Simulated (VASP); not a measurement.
# CoPdO2 (R-3m) in VASP: single point with PBE

Aim: the single point of CoPdO2 with PBE.

All numbers are computed with VASP 6.6.1; they aren't measurements. Logs are shortened: lines on timing, memory, paths and dates and some standing lists are left out, and cuts for length are marked.

## (1) The cell of the first run

It takes space group R-3m (No. 166, trigonal). The conventional cell has a = 2.845 Å, b = 2.845 Å, c = 17.880 Å, α = 90.00°, β = 90.00°, γ = 120.00°. Co (site symmetry -3m) has 6 O at 1.91 Å within 2.5 Å. Within 2.7 Å of Pd (site symmetry -3m) lie 2 O at 2.01 Å. O (site symmetry 3m) has 3 Co at 1.91 Å and 1 Pd at 2.01 Å and 3 O at 2.55 Å within 2.6 Å.

## (2) Single point, PBE, collinear spin, ferromagnetic start

INCAR

```
SYSTEM = CoPdO2
ALGO = Normal
EDIFF = 1E-6
ENCUT = 600
GGA = PE
GGA_COMPAT = .False.
ISIF = 2
ISMEAR = 0
ISPIN = 2
LASPH = .True.
LCHARG = .False.
LMAXMIX = 4
LORBIT = 11
LREAL = .False.
LWAVE = .False.
MAGMOM = 3 0 0 0
NBANDS = 28
NELM = 200
PREC = Accurate
SIGMA = 0.1
```

KPOINTS

```
k-points
0
Gamma
  6 6 6
  0 0 0
```

POSCAR

```
CoPdO2
1.0
    1.4225000000      0.8212800000      5.9600000000
   -1.4225000000      0.8212800000      5.9600000000
    0.0000000000     -1.6425610000      5.9600000000
Co Pd O
1 1 2
Direct
    0.5000000000      0.5000000000      0.5000000000
    0.0000000000      0.0000000000      0.0000000000
    0.1121500000      0.1121500000      0.1121500000
    0.8878500000      0.8878500000      0.8878500000
```

Potentials or basis: VASP PAW PBE potentials, release 64 (Co, Pd, O).

Launch:

```
cat potpaw_PBE.64/Co/POTCAR potpaw_PBE.64/Pd/POTCAR potpaw_PBE.64/O/POTCAR > POTCAR
mpirun -np 1 vasp_std > vasp.out
```

OUTCAR:

```text
SYSTEM = CoPdO2
   EDIFF = 1E-6
   ENCUT = 600
   GGA = PE
   ISIF = 2
   ISMEAR = 0
   ISPIN = 2
   LASPH = .True.
   LORBIT = 11
   LREAL = .False.
   NELM = 200
   PREC = Accurate

 ion  position               nearest neighbor table
   1  0.500  0.500  0.500-   3 1.91   4 1.91   3 1.91   3 1.91   4 1.91   4 1.91
   2  0.000  0.000  0.000-   3 2.01   4 2.01
   3  0.112  0.112  0.112-   1 1.91   1 1.91   1 1.91   2 2.01
   4  0.888  0.888  0.888-   1 1.91   1 1.91   1 1.91   2 2.01

  LATTYP: Found a trigonal (rhomboedric) cell.
 ALAT       =     6.1822008289
 COS(alpha) =     0.8941116142

  Lattice vectors:

 A1 = (   1.4225000000,   0.8212800000,   5.9600000000)
 A2 = (  -1.4225000000,   0.8212800000,   5.9600000000)
 A3 = (   0.0000000000,  -1.6425610000,   5.9600000000)

Analysis of symmetry for initial positions (statically):
=====================================================================
 Subroutine PRICEL returns:
 Original cell was already a primitive cell.

 Routine SETGRP: Setting up the symmetry group for a
 trigonal (rhombohedral) supercell.

 Subroutine GETGRP returns: Found 12 space group operations
 (whereof 12 operations were pure point group operations)
 out of a pool of 12 trial point group operations.

The static configuration has the point symmetry D_3d.

Analysis of symmetry for dynamics (positions and initial velocities):
=====================================================================
 Subroutine PRICEL returns:
 Original cell was already a primitive cell.

 Routine SETGRP: Setting up the symmetry group for a
 trigonal (rhombohedral) supercell.

 Subroutine GETGRP returns: Found 12 space group operations
 (whereof 12 operations were pure point group operations)
 out of a pool of 12 trial point group operations.

The dynamic configuration has the point symmetry D_3d.

Analysis of structural, dynamic, and magnetic symmetry:
=====================================================================
 Subroutine PRICEL returns:
 Original cell was already a primitive cell.

 Routine SETGRP: Setting up the symmetry group for a
 trigonal (rhombohedral) supercell.

 Subroutine GETGRP returns: Found 12 space group operations
 (whereof 12 operations were pure point group operations)
 out of a pool of 12 trial point group operations.

The overall configuration has the point symmetry D_3d.

 Subroutine INISYM returns: Found 12 space group operations
 (whereof 12 operations are pure point group operations),
 and found     1 'primitive' translations

----------------------------------------------------------------------------------------

                                     Primitive cell

  volume of cell :      41.7774

  direct lattice vectors                    reciprocal lattice vectors
     1.422500000  0.821280000  5.960000000     0.351493849  0.202935173  0.055928423
    -1.422500000  0.821280000  5.960000000    -0.351493849  0.202935173  0.055928423
     0.000000000 -1.642561000  5.960000000     0.000000000 -0.405870346  0.055928389

  length of vectors
     6.182200829  6.182200829  6.182200792     0.409705503  0.409705503  0.409705654

  position of ions in fractional coordinates (direct lattice)
     0.500000000  0.500000000  0.500000000
     0.000000000  0.000000000  0.000000000
     0.112150000  0.112150000  0.112150000
     0.887850000  0.887850000  0.887850000

  ion indices of the primitive-cell ions
   primitive index   ion index
                 1           1
                 2           2
                 3           3
                 4           4

----------------------------------------------------------------------------------------

 KPOINTS: k-points

Automatic generation of k-mesh.
 Grid dimensions read from file:
 generate k-points for:    6    6    6

 Generating k-lattice:

  Cartesian coordinates                     Fractional coordinates (reciprocal lattice)
     0.058582308  0.033822529  0.009321404     0.166666667 -0.000000000 -0.000000000
    -0.058582308  0.033822529  0.009321404    -0.000000000  0.166666667 -0.000000000
     0.000000000 -0.067645058  0.009321398     0.000000000  0.000000000  0.166666667

  Length of vectors
     0.068284250  0.068284250  0.068284276

  Shift w.r.t. Gamma in fractional coordinates (k-lattice)
     0.000000000  0.000000000  0.000000000

 Subroutine IBZKPT returns following result:
 ===========================================

 Found     32 irreducible k-points:

 Following reciprocal coordinates:
            Coordinates               Weight
  0.000000  0.000000  0.000000      1.000000
  0.166667 -0.000000 -0.000000      6.000000
  0.333333 -0.000000 -0.000000      6.000000
  0.500000 -0.000000 -0.000000      3.000000
  0.166667  0.166667 -0.000000      6.000000
  0.333333  0.166667 -0.000000     12.000000
[... 16 lines left out ...]
  0.500000  0.500000  0.166667      6.000000
 -0.333333  0.500000  0.166667     12.000000
 [... further k-points ...]
   k-points           NKPTS =     32   k-points in BZ     NKDIM =     32   number of bands    NBANDS=     28
   number of dos      NEDOS =    301   number of ions     NIONS =      4
   total plane-waves  NPLWV = 125000
   dimension x,y,z NGX =    50 NGY =   50 NGZ =   50
   dimension x,y,z NGXF=   100 NGYF=  100 NGZF=  100
   ions per type =               1   1   2
   NGX,Y,Z   is equivalent  to a cutoff of  13.45, 13.45, 13.45 a.u.
   NGXF,Y,Z  is equivalent  to a cutoff of  26.89, 26.89, 26.89 a.u.
 SYSTEM =  CoPdO2
   PREC   = accura    normal or accurate (medium, high low for compatibility)
   ISTART =      0    job   : 0-new  1-cont  2-samecut
   ICHARG =      2    charge: 1-file 2-atom 10-const
   ISPIN  =      2    spin polarized calculation?
   LNONCOLLINEAR =      F non collinear calculations
   LSORBIT =      F    spin-orbit coupling
   LASPH  =      T    aspherical Exc in radial PAW
   ENCUT  =  600.0 eV  44.10 Ry    6.64 a.u.  12.35 12.35 12.35*2*pi/ulx,y,z
   NELM   =    200;   NELMIN=  2; NELMDL= -5     # of ELM steps
   EDIFF  = 0.1E-05   stopping-criterion for ELM
   LREAL  =      F    real-space projection
   EDIFFG = 0.1E-04   stopping-criterion for IOM
   NSW    =      0    number of steps for IOM
   IBRION =     -1    ionic relax: 0-MD 1-quasi-New 2-CG
   NFREE  =      0    steps in history (QN), initial steepest desc. (CG)
   ISIF   =      2    stress and relaxation
   ISYM   =      2    0-nonsym 1-usesym 2-fastsym
   POTIM  = 0.5000    time-step for ionic-motion
   TEBEG  =    0.0;   TEEND  =   0.0 temperature during run
   PSTRESS=    0.0 pullay stress
   NELECT =      31.0000    total number of electrons
   NUPDOWN=      -1.0000    fix difference up-down
   EMIN   =  10.00;   EMAX   =-10.00  energy-range for DOS
   EFERMI =   0.00;   METHOD = LEGACY
   ISMEAR =     0;   SIGMA  =   0.10  broadening in eV -4-tet -1-fermi 0-gaus
   EFERMI_NEDOS =   21; number of points for ismear=-14 and -15
   IALGO  =     38    algorithm
   IMIX   =      4    mixing-type and parameters
     AMIX     =   0.40;   BMIX     =  1.00
     AMIX_MAG =   1.60;   BMIX_MAG =  1.00
  volume/ion in A,a.u.               =      10.44        70.48
  Fermi-wavevector in a.u.,A,eV,Ry     =   1.482114  2.800790 29.887407  2.196662
  Thomas-Fermi vector in A             =   2.595940
   LORBIT       =     11    0 simple, 1 ext, 2 COOP (PROOUT), +10 PAW based schemes
   GGA     = PE    functional components
   LHFCALC =     F    Hartree Fock is set to
   AEXX    =    0.0000 exact exchange contribution
   IVDW    =     0    specifies the selected vdW correction
   LEPSILON=     F    determine dielectric tensor
   LRPA    =     F    only Hartree local field effects (RPA)
 spin polarized calculation
 Gauss-broadening in eV      SIGMA  =   0.10
  energy-cutoff  :      600.00
  volume of cell :       41.78
 maximum number of plane-waves:      1407
 NGX is ok and might be reduce to    50

 number of electron      30.9999997 magnetization       0.0150675

 number of electron      30.9999997 magnetization      -0.0005896

 Free energy of the ion-electron system (eV)
  ---------------------------------------------------
  ext. energy  EPLUGINS =         0.00000000
  ---------------------------------------------------
  free energy    TOTEN  =       -25.63468325 eV

  energy without entropy =      -25.62968286  energy(sigma->0) =      -25.63218306

 E-fermi :   7.3215     XC(G=0): -12.3894

 val. band max:        7.2828493139   @ k =   0.5000   0.5000  -0.0000
 cond. band min:       7.7531561401   @ k =   0.5000   0.5000  -0.0000
 fundamental gap:      0.4703068262
 Fermi energy:         7.3214621949

 spin component 1

 k-point     1 :       0.0000    0.0000    0.0000
  band No.  band energies     occupation
      1     -13.2213      1.00000
      2     -11.4068      1.00000
      3      -0.8258      1.00000
      4       1.6698      1.00000
      5       1.6698      1.00000
      6       2.6434      1.00000
[... 19 lines left out ...]
     26      26.6677      0.00000
     27      29.2530      0.00000
[... 667 lines left out ...]
      5       1.6282      1.00000
      6       2.1720      1.00000
[... 19 lines left out ...]
     26      22.8859      0.00000
     27      25.0744      0.00000

 [... further k-points ...]

 spin component 2

 k-point     1 :       0.0000    0.0000    0.0000
  band No.  band energies     occupation
      1     -13.2215      1.00000
      2     -11.4071      1.00000
      3      -0.8260      1.00000
      4       1.6699      1.00000
      5       1.6699      1.00000
      6       2.6431      1.00000
[... 19 lines left out ...]
     26      26.6675      0.00000
     27      29.2528      0.00000
[... 667 lines left out ...]
      5       1.6280      1.00000
      6       2.1719      1.00000
[... 19 lines left out ...]
     26      22.8857      0.00000
     27      25.0742      0.00000

 [... further k-points ...]

 [bands above 27 left out]

------------------------ aborting loop because EDIFF is reached ----------------------------------------

  FORCE on cell =-STRESS in cart. coord.  units (eV):
  Direction    XX          YY          ZZ          XY          YZ          ZX
  --------------------------------------------------------------------------------------
  -------------------------------------------------------------------------------------
  Total        0.2236298      0.2236296      0.0377231     -0.0000000     -0.0000000     -0.0000000
  in kB        8.5762834      8.5762745      1.4466936     -0.0000000     -0.0000001     -0.0000000
  external PRESSURE =       6.1997505 kB  Pullay stress =       0.0000000 kB

 VOLUME and BASIS-vectors are now :
 -----------------------------------------------------------------------------
  energy-cutoff  :      600.00
  volume of cell :       41.78
      direct lattice vectors                 reciprocal lattice vectors
     1.422500000  0.821280000  5.960000000     0.351493849  0.202935173  0.055928423
    -1.422500000  0.821280000  5.960000000    -0.351493849  0.202935173  0.055928423
     0.000000000 -1.642561000  5.960000000     0.000000000 -0.405870346  0.055928389

 POSITION                                       TOTAL-FORCE (eV/Angst)
 -----------------------------------------------------------------------------------
      0.00000     -0.00000      8.94000         0.000000      0.000000      0.000000
      0.00000      0.00000      0.00000         0.000000     -0.000000      0.000000
      0.00000     -0.00000      2.00524         0.000000     -0.000000      0.148353
      0.00000     -0.00000     15.87476         0.000000      0.000000     -0.148353
 -----------------------------------------------------------------------------------
    total drift:                               -0.000000     -0.000000      0.000000

  FREE ENERGIE OF THE ION-ELECTRON SYSTEM (eV)
  ---------------------------------------------------
  free  energy   TOTEN  =       -25.6346832487 eV

  energy  without entropy=      -25.6296828623  energy(sigma->0) =      -25.63218306

 total charge

# of ion       s       p       d       tot
------------------------------------------
    1        0.424   0.647   7.316   8.387
    2        0.479   0.463   8.433   9.374
    3        1.556   3.436   0.000   4.992
    4        1.556   3.436   0.000   4.992
--------------------------------------------------
tot          4.014   7.983  15.749  27.746

 magnetization (x)

# of ion       s       p       d       tot
------------------------------------------
    1        0.000   0.000   0.000   0.000
    2       -0.000  -0.000  -0.000  -0.000
    3       -0.000  -0.000   0.000  -0.000
    4       -0.000  -0.000   0.000  -0.000
--------------------------------------------------
tot         -0.000  -0.000   0.000  -0.000
```

It took 9.7 min on 1 thread of AMD EPYC 9755, shared host; peak memory 0.43 GiB.

Results:

```
Free energy                                           : -25.6347 eV
Pressure                                              : 0.6 GPa
Largest force                                         : 0.148 eV/Å
Net moment                                            : 0.00 μB per cell
Valence electrons inside the program's atomic spheres : Co 8.39; Pd 9.37; O 4.99
```

Forces on the atoms (eV/Å):
```
Co   0.000  0.000  0.000
Pd   0.000  0.000  0.000
O    0.000  0.000  0.148
O    0.000  0.000 -0.148
```

Levels at points of the mesh, in eV from the Fermi level:
Spin up:
```
           k point  band 14  band 15  band 16  band 17  band 18  band 19
(0.00, 0.00, 0.00)    -1.14    -1.14    -0.72     2.33     2.33     3.21
(0.50, 0.00, 0.00)    -0.44    -0.04     1.09     1.60     1.92     3.86
(0.50, 0.50, 0.00)    -0.50    -0.04     0.43     2.23     2.36     3.88
(0.50, 0.50, 0.50)    -0.46    -0.46    -0.26     2.04     2.04     4.41
```
Spin down:
| k point | band 13 | band 14 | band 15 | band 16 | band 17 | band 18 | band 19 | band 20 |
| --- | --- | --- | --- | --- | --- | --- | --- | --- |
| (0.00, 0.00, 0.00) | -1.39 | -1.14 | -1.14 | -0.72 | 2.33 | 2.33 | 3.21 | 6.78 |
| (0.50, 0.00, 0.00) | -0.70 | -0.44 | -0.04 | 1.09 | 1.60 | 1.92 | 3.85 | 8.61 |
| (0.50, 0.50, 0.00) | -0.70 | -0.50 | -0.04 | 0.43 | 2.23 | 2.36 | 3.88 | 9.35 |
| (0.50, 0.50, 0.50) | -1.28 | -0.46 | -0.46 | -0.26 | 2.04 | 2.04 | 4.41 | 5.61 |

Caveat: the k points lie up to 0.43 Å⁻¹ apart; the moments typed at the start vanished in this run; semilocal functionals often make such compounds metallic where correlation or magnetic order opens a gap, which also shifts bond lengths. With open d or f shells a metallic result of PBE can be an artefact of self-interaction; +U or a hybrid may open a gap.
